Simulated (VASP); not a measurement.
Wanted: the native input for a VASP 6.6.1 run.

```yaml
Task: single point
Functional: PBE
Potentials_or_basis: VASP PAW PBE potentials, release 64 (Ni)
Cutoff: 520 eV
k_mesh: 46 × 46 × 46
Occupations: fermi-dirac, width 0.0612256 eV
Spin: no spin polarisation
Dipole_correction: no
Further_INCAR_settings: ALGO = Normal; EDIFF = 1e-06; NBANDS = 11
```

The structure of Ni lies in POSCAR:

```
Ni
1.0
    2.3704219845      0.0000000000      0.0000000000
    0.0000000000      2.3704219845      0.0000000000
    0.0000000000      0.0000000000      2.3704219845
Ni
1
Direct
    0.0000000000      0.0000000000      0.0000000000
```

One way to write it, as run:

INCAR

```
PREC = Accurate ; ENCUT = 520
EDIFF = 1E-6 ; ISMEAR = -1
SIGMA = 0.06122561905347299 ; LREAL = False
LASPH = True ; NELM = 100
ALGO = Normal ; ISIF = 2
LWAVE = False ; LCHARG = True
GGA = PE ; LELF = True
LVHAR = True ; NBANDS = 11
```

KPOINTS

```
Automatic mesh
0
Gamma
  46 46 46
```

Potentials or basis: VASP PAW PBE potentials, release 64 (Ni).

Run with:

```bash
$ cat potpaw_PBE.64/Ni/POTCAR > POTCAR
$ mpirun -np 1 vasp_std > vasp.out
```

Results of the run:

- Pressure: -7.4 GPa
- Band gap on the k mesh: zero (band 5 reaches 7.46 eV, above the bottom of band 6 at 6.29 eV)

Caveat: the run has no spin polarisation.

Run time: 4.7 min on 1 thread of AMD EPYC 7R43 64-Core Processor (Zen 3) (shared host), peak memory 0.41 GiB.
